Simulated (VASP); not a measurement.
# BP (Imm2) in VASP: notebook, part 2 of 2

VASP 6.6.1. Earlier steps stand in the parts before.

**4. Single point, PBEsol (uniaxial strain along a: -3.0 %)**

Input file INCAR:

```
ALGO = Normal ; EDIFF = 1E-6
ENCUT = 520 ; GGA = PS
ISIF = 2 ; ISMEAR = 0
LASPH = True ; LCHARG = True
LELF = True ; LREAL = False
LVHAR = True ; LWAVE = False
NBANDS = 16 ; NELM = 80
PREC = Accurate ; SIGMA = 0.02
```

Input file KPOINTS:

```
k-points
0
Gamma
  8 8 6
```

Input file POSCAR:

```
BP
1.0
    2.1922977320      2.1922977320      0.0000000000
   -2.2770515103      2.2770515103      0.0000000000
    0.0000000000      0.0000000000      4.5541030206
B P
2 2
Direct
    0.0000000000      0.0000000000      0.0007258427
    0.5000000000      0.5000000000      0.5007258427
    0.5000000000      0.0000000000      0.7492741573
    0.0000000000      0.5000000000      0.2492741573
```

Potentials or basis: VASP PAW PBE potentials, release 64 (B, P).

Started as:

```
$ cat potpaw_PBE.64/B/POTCAR potpaw_PBE.64/P/POTCAR > POTCAR
$ mpirun -np 1 vasp_std > vasp.out
```

OUTCAR:

```text
EDIFF = 1E-6
   ENCUT = 520
   GGA = PS
   ISIF = 2
   ISMEAR = 0
   LASPH = True
   LREAL = False
   NELM = 80
   PREC = Accurate

 ion  position               nearest neighbor table
   1  0.000  0.000  0.001-   3 1.93   3 1.93   4 1.97   4 1.97
   2  0.500  0.500  0.501-   4 1.93   4 1.93   3 1.97   3 1.97
   3  0.500  0.000  0.749-   1 1.93   1 1.93   2 1.97   2 1.97
   4  0.000  0.500  0.249-   2 1.93   2 1.93   1 1.97   1 1.97

  LATTYP: Found a simple orthorhombic cell.
 ALAT       =     3.1003771854
 B/A-ratio  =     1.0386597938
 C/A-ratio  =     1.4688867671

  Lattice vectors:

 A1 = (   2.1922977320,   2.1922977320,   0.0000000000)
 A2 = (  -2.2770515103,   2.2770515103,   0.0000000000)
 A3 = (   0.0000000000,   0.0000000000,   4.5541030206)

Analysis of symmetry for initial positions (statically):
=====================================================================
 Subroutine PRICEL returns following result:

  LATTYP: Found a body centered orthorhombic cell.
 ALAT       =     3.1003771854
 B/A-ratio  =     1.0386597938
 C/A-ratio  =     1.4688867671

  Lattice vectors:

 A1 = (   0.0423768891,  -2.2346746211,  -2.2770515103)
 A2 = (  -0.0423768891,   2.2346746211,  -2.2770515103)
 A3 = (   2.2346746212,  -0.0423768892,   2.2770515103)

   2 primitive cells build up your supercell.

 Routine SETGRP: Setting up the symmetry group for a
 simple orthorhombic supercell.

 Subroutine GETGRP returns: Found  4 space group operations
 (whereof  4 operations were pure point group operations)
 out of a pool of  8 trial point group operations.

The static configuration has the point symmetry C_2v.

Analysis of symmetry for dynamics (positions and initial velocities):
=====================================================================
 Subroutine PRICEL returns following result:

  LATTYP: Found a body centered orthorhombic cell.
 ALAT       =     3.1003771854
 B/A-ratio  =     1.0386597938
 C/A-ratio  =     1.4688867671

  Lattice vectors:

 A1 = (   0.0423768891,  -2.2346746211,  -2.2770515103)
 A2 = (  -0.0423768891,   2.2346746211,  -2.2770515103)
 A3 = (   2.2346746212,  -0.0423768892,   2.2770515103)

   2 primitive cells build up your supercell.

 Routine SETGRP: Setting up the symmetry group for a
 simple orthorhombic supercell.

 Subroutine GETGRP returns: Found  4 space group operations
 (whereof  4 operations were pure point group operations)
 out of a pool of  8 trial point group operations.

The dynamic configuration has the point symmetry C_2v.

 Subroutine INISYM returns: Found  4 space group operations
 (whereof  4 operations are pure point group operations),
 and found     2 'primitive' translations

----------------------------------------------------------------------------------------

                                     Primitive cell

  volume of cell :      22.7340

  direct lattice vectors                    reciprocal lattice vectors
     0.042376889 -2.234674621 -2.277051510     0.219582209 -0.219582209 -0.219582209
[... 29 lines left out ...]

  Length of vectors
     0.040317675  0.038817017  0.036597035

  Shift w.r.t. Gamma in fractional coordinates (k-lattice)
     0.000000000  0.000000000  0.000000000

 Subroutine IBZKPT returns following result:
 ===========================================

 Found    100 irreducible k-points:

 Following reciprocal coordinates:
            Coordinates               Weight
  0.000000  0.000000  0.000000      1.000000
  0.125000  0.000000  0.000000      2.000000
  0.250000  0.000000  0.000000      2.000000
  0.375000  0.000000  0.000000      2.000000
  0.500000  0.000000  0.000000      1.000000
  0.000000  0.125000  0.000000      2.000000
[... 16 lines left out ...]
  0.250000  0.500000  0.000000      2.000000
  0.375000  0.500000  0.000000      2.000000
 [... further k-points ...]
   k-points           NKPTS =    100   k-points in BZ     NKDIM =    100   number of bands    NBANDS=     16
   number of dos      NEDOS =    301   number of ions     NIONS =      4
   total plane-waves  NPLWV =  20736
   dimension x,y,z NGX =    24 NGY =   24 NGZ =   36
   dimension x,y,z NGXF=    48 NGYF=   48 NGZF=   72
   ions per type =               2   2
   NGX,Y,Z   is equivalent  to a cutoff of  12.87, 12.39, 13.14 a.u.
   NGXF,Y,Z  is equivalent  to a cutoff of  25.74, 24.78, 26.28 a.u.
 SYSTEM =  unknown system
   PREC   = accura    normal or accurate (medium, high low for compatibility)
   ISTART =      0    job   : 0-new  1-cont  2-samecut
   ICHARG =      2    charge: 1-file 2-atom 10-const
   ISPIN  =      1    spin polarized calculation?
   LNONCOLLINEAR =      F non collinear calculations
   LSORBIT =      F    spin-orbit coupling
   LASPH  =      T    aspherical Exc in radial PAW
   ENCUT  =  520.0 eV  38.22 Ry    6.18 a.u.   5.76  5.99  8.47*2*pi/ulx,y,z
   NELM   =     80;   NELMIN=  2; NELMDL= -5     # of ELM steps
   EDIFF  = 0.1E-05   stopping-criterion for ELM
   LREAL  =      F    real-space projection
   EDIFFG = 0.1E-04   stopping-criterion for IOM
   NSW    =      0    number of steps for IOM
   IBRION =     -1    ionic relax: 0-MD 1-quasi-New 2-CG
   NFREE  =      0    steps in history (QN), initial steepest desc. (CG)
   ISIF   =      2    stress and relaxation
   ISYM   =      2    0-nonsym 1-usesym 2-fastsym
   POTIM  = 0.5000    time-step for ionic-motion
   TEBEG  =    0.0;   TEEND  =   0.0 temperature during run
   PSTRESS=    0.0 pullay stress
   NELECT =      16.0000    total number of electrons
   NUPDOWN=      -1.0000    fix difference up-down
   EMIN   =  10.00;   EMAX   =-10.00  energy-range for DOS
   EFERMI =   0.00;   METHOD = LEGACY
   ISMEAR =     0;   SIGMA  =   0.02  broadening in eV -4-tet -1-fermi 0-gaus
   EFERMI_NEDOS =   21; number of points for ismear=-14 and -15
   IALGO  =     38    algorithm
   IMIX   =      4    mixing-type and parameters
     AMIX     =   0.40;   BMIX     =  1.00
     AMIX_MAG =   1.60;   BMIX_MAG =  1.00
  volume/ion in A,a.u.               =      11.37        76.71
  Fermi-wavevector in a.u.,A,eV,Ry     =   1.155792  2.184130 18.175418  1.335856
  Thomas-Fermi vector in A             =   2.292418
   LORBIT       =      0    0 simple, 1 ext, 2 COOP (PROOUT), +10 PAW based schemes
   GGA     = PS    functional components
   LHFCALC =     F    Hartree Fock is set to
   AEXX    =    0.0000 exact exchange contribution
   IVDW    =     0    specifies the selected vdW correction
   LEPSILON=     F    determine dielectric tensor
   LRPA    =     F    only Hartree local field effects (RPA)
 non-spin polarized calculation
 Gauss-broadening in eV      SIGMA  =   0.02
  energy-cutoff  :      520.00
  volume of cell :       45.47
 maximum number of plane-waves:      1240
 NGX is ok and might be reduce to    24
   NGX = 11   NGY = 11   NGZ = 17

 number of electron      15.9999999 magnetization

 Free energy of the ion-electron system (eV)
  ---------------------------------------------------
  ext. energy  EPLUGINS =         0.00000000
  ---------------------------------------------------
  free energy    TOTEN  =       -27.28768719 eV

  energy without entropy =      -27.28768719  energy(sigma->0) =      -27.28768719

 E-fermi :   8.0473     XC(G=0): -11.1615

 val. band max:        7.9263922180   @ k =   0.0000   0.0000   0.0000
 cond. band min:       8.7873724245   @ k =   0.3750   0.3750   0.0000
 fundamental gap:      0.8609802065
 Fermi energy:         8.0473284112

 k-point     1 :       0.0000    0.0000    0.0000
  band No.  band energies     occupation
      1      -8.0150      2.00000
      2      -3.1366      2.00000
      3      -1.1203      2.00000
      4       3.3176      2.00000
      5       3.9454      2.00000
      6       7.5868      2.00000
[... 433 lines left out ...]
      3      -0.0830      2.00000
      4      -0.0830      2.00000
      5       3.1980      2.00000
      6       3.1980      2.00000
[... 8 lines left out ...]
     15      19.4200      0.00000
     16      19.4200      0.00000

 [... further k-points ...]
[... 5 lines left out ...]
  --------------------------------------------------------------------------------------
  -------------------------------------------------------------------------------------
  Total        1.3724642      1.3724642     -0.1898936      2.3027795      0.0000000      0.0000000
  in kB       48.3622345     48.3622345     -6.6913798     81.1442396      0.0000000      0.0000000
  external PRESSURE =      30.0110298 kB  Pullay stress =       0.0000000 kB

 VOLUME and BASIS-vectors are now :
 -----------------------------------------------------------------------------
  energy-cutoff  :      520.00
  volume of cell :       45.47
      direct lattice vectors                 reciprocal lattice vectors
     2.192297732  2.192297732  0.000000000     0.228071212  0.228071212  0.000000000
    -2.277051510  2.277051510  0.000000000    -0.219582209  0.219582209  0.000000000
     0.000000000  0.000000000  4.554103021     0.000000000  0.000000000  0.219582209

 POSITION                                       TOTAL-FORCE (eV/Angst)
 -----------------------------------------------------------------------------------
      0.00000      0.00000      0.00331        -0.000000     -0.000000      0.193311
     -0.04238      2.23467      2.28036        -0.000000      0.000000      0.193311
      1.09615      1.09615      3.41227         0.000000      0.000000     -0.193311
     -1.13853      1.13853      1.13522        -0.000000     -0.000000     -0.193311
 -----------------------------------------------------------------------------------
    total drift:                               -0.000000      0.000000     -0.000216

  FREE ENERGIE OF THE ION-ELECTRON SYSTEM (eV)
  ---------------------------------------------------
  free  energy   TOTEN  =       -27.2876871861 eV

  energy  without entropy=      -27.2876871861  energy(sigma->0) =      -27.28768719
```

OSZICAR:

```text
N       E                     dE             d eps       ncg     rms          rms(c)
DAV:   1     0.300390224006E+02    0.30039E+02   -0.70975E+03  3200   0.902E+02
DAV:   2    -0.265611411923E+02   -0.56600E+02   -0.51251E+02  4488   0.153E+02
DAV:   3    -0.288145236285E+02   -0.22534E+01   -0.22413E+01  4328   0.285E+01
DAV:   4    -0.288292420846E+02   -0.14718E-01   -0.14715E-01  3864   0.277E+00
DAV:   5    -0.288293981186E+02   -0.15603E-03   -0.15603E-03  4320   0.277E-01    0.103E+01
DAV:   6    -0.275176777820E+02    0.13117E+01   -0.12339E+00  4080   0.697E+00    0.569E+00
DAV:   7    -0.273053099365E+02    0.21237E+00   -0.44991E-01  4256   0.387E+00    0.158E+00
DAV:   8    -0.272875613260E+02    0.17749E-01   -0.43605E-02  3952   0.132E+00    0.281E-01
DAV:   9    -0.272875768218E+02   -0.15496E-04   -0.23536E-03  4136   0.323E-01    0.100E-01
DAV:  10    -0.272876721149E+02   -0.95293E-04   -0.18590E-04  3856   0.828E-02    0.368E-02
DAV:  11    -0.272876868208E+02   -0.14706E-04   -0.16609E-05  4192   0.253E-02    0.297E-02
DAV:  12    -0.272876871861E+02   -0.36528E-06   -0.26399E-06  3504   0.929E-03
   1 F= -.27287687E+02 E0= -.27287687E+02  d E =-.387812E-20
```

stdout:

```text
POSCAR found type information on POSCAR B P
 POSCAR found :  2 types and       4 ions
 scaLAPACK will be used
 -----------------------------------------------------------------------------
|                                                                             |
|                                                                             |
|     You enforced a specific xc type in the INCAR file but a different       |
|     I HOPE YOU KNOW WHAT YOU ARE DOING!                                     |
|                                                                             |
 -----------------------------------------------------------------------------

 LDA part: xc-table for (Slater+PW92), standard interpolation
 POSCAR, INCAR and KPOINTS ok, starting setup
 FFT: planning ... GRIDC
 FFT: planning ... GRID_SOFT
 FFT: planning ... GRID
 WAVECAR not read
 entering main loop
```

Wall time 17 s (1 thread of Intel Xeon 6975P-C (Granite Rapids), shared host); peak memory 0.19 GiB.

Results:

* Free energy: -27.2877 eV
* Pressure: 3.0 GPa
* Largest force: 0.193 eV/Å
* Band gap on the k mesh: 0.86 eV

Forces in eV/Å, atoms in the order of the input:
```
B    0.000  0.000  0.193
B    0.000  0.000  0.193
P    0.000  0.000 -0.193
P    0.000  0.000 -0.193
```

Stress tensor (GPa, compression positive):
```
 4.84  8.11  0.00
 8.11  4.84  0.00
 0.00  0.00 -0.67
```

Levels at points of the mesh, in eV from the valence-band top:
```
           k point  band 5  band 6  band 7  band 8  band 9  band 10  band 11  band 12
(0.00, 0.00, 0.00)   -3.98   -0.34   -0.25    0.00    0.87     1.75     2.81     3.21
(0.50, 0.00, 0.00)   -5.64   -5.64   -2.20   -2.20    3.56     3.56     6.03     6.03
(0.00, 0.50, 0.00)   -5.80   -5.80   -1.87   -1.87    4.02     4.02     6.46     6.46
(0.50, 0.50, 0.00)   -4.52   -4.52   -4.48   -4.48    0.91     0.91     1.21     1.21
(0.00, 0.00, 0.50)   -3.19   -3.19   -2.63   -2.63    1.65     1.65     4.69     4.69
(0.50, 0.00, 0.50)   -2.23   -2.23   -2.01   -2.01    3.44     3.44     4.30     4.30
(0.00, 0.50, 0.50)   -2.02   -2.02   -1.70   -1.70    3.70     3.70     4.57     4.57
(0.50, 0.50, 0.50)   -6.09   -6.09   -5.87   -5.87    4.85     4.85     6.28     6.28
```

Caveat: the cell differs from its parent crystal (uniaxial strain along a: -3.0 %); the PAW data sets were made with another functional, which shifts forces and pressure a little. A k mesh can miss the band edges.

**5. Single point, PBEsol (uniaxial strain along a: -4.5 %)**

Input file INCAR:

```
PREC = Accurate ; ENCUT = 520
EDIFF = 1E-6 ; ISMEAR = 0
SIGMA = 0.02 ; LREAL = F
LASPH = T ; NELM = 60
ALGO = Normal ; ISIF = 2
LWAVE = F ; LCHARG = T
GGA = PS ; LELF = T
LVHAR = T ; NBANDS = 16
```

Input file KPOINTS:

```
regular mesh
0
Gamma
  8 8 6
```

Input file POSCAR:

```
BP
1.0
    2.1583962207      2.1583962207      0.0000000000
   -2.2855268881      2.2855268881      0.0000000000
    0.0000000000      0.0000000000      4.5710537763
B P
2 2
Direct
    0.0000000000      0.0000000000      0.0014942208
    0.5000000000      0.5000000000      0.5014942208
    0.5000000000      0.0000000000      0.7485057792
    0.0000000000      0.5000000000      0.2485057792
```

Started as:

```
$ cat potpaw_PBE.64/B/POTCAR potpaw_PBE.64/P/POTCAR > POTCAR
$ mpirun -np 1 vasp_std > vasp.out
```

Run time: 17 s. Hardware: 1 thread of Intel Xeon 6975P-C (Granite Rapids), shared host; peak memory 0.18 GiB.

It converged, with:

- Free energy: -27.2131 eV
- Pressure: 4.7 GPa
- Largest force: 0.230 eV/Å
- Band gap on the k mesh: 0.59 eV

Forces on the atoms (eV/Å):
```
B    0.000  0.000  0.230
B    0.000  0.000  0.230
P    0.000  0.000 -0.230
P    0.000  0.000 -0.230
```

Stress tensor (GPa, compression positive):
```
 7.54 12.36  0.00
12.36  7.54  0.00
 0.00  0.00 -1.06
```

Levels at points of the mesh, in eV from the valence-band top:
```
           k point  band 6  band 7  band 8  band 9  band 10  band 11
(0.00, 0.00, 0.00)   -0.58   -0.46    0.00    0.59     1.90     2.49
(0.50, 0.00, 0.00)   -5.84   -2.38   -2.38    3.39     3.39     5.82
(0.00, 0.50, 0.00)   -6.07   -1.83   -1.83    4.10     4.10     6.46
(0.50, 0.50, 0.00)   -4.73   -4.68   -4.68    0.71     0.71     1.01
(0.00, 0.00, 0.50)   -3.46   -2.57   -2.57    1.53     1.53     4.60
(0.50, 0.00, 0.50)   -2.50   -2.19   -2.19    3.21     3.21     4.08
(0.00, 0.50, 0.50)   -2.22   -1.67   -1.67    3.44     3.44     4.66
(0.50, 0.50, 0.50)   -6.27   -6.05   -6.05    4.60     4.60     6.02
```

Caveat: the cell differs from its parent crystal (uniaxial strain along a: -4.5 %); the PAW data sets were made with another functional, which shifts forces and pressure a little.

**6. The runs side by side**

| cell | gap on the mesh (eV) | pressure (GPa) | largest force (eV/Å) |
| --- | --- | --- | --- |
| a = 3.052, b = 3.199, c = 4.565 Å, 4 atoms | 0.57 | 6.6 | - |
| a = 3.100, b = 3.198, c = 4.550 Å, 4 atoms | 0.78 | 4.3 | - |
| a = 3.100, b = 3.220, c = 4.554 Å, 4 atoms | 0.86 | 3.0 | 0.19 |
| a = 3.052, b = 3.232, c = 4.571 Å, 4 atoms | 0.59 | 4.7 | 0.23 |

Alike in all rows: task single point; level PBEsol; potentials or basis VASP PAW PBE potentials, release 64 (B, P); no spin polarisation; k mesh 8 × 8 × 6; cutoff (eV) 520; smearing gaussian 0.02 eV.

Caveats: the PAW data sets were made with another functional, which shifts forces and pressure a little.

Total energies depend on the potentials used, so only differences within one code and one set of settings carry meaning.
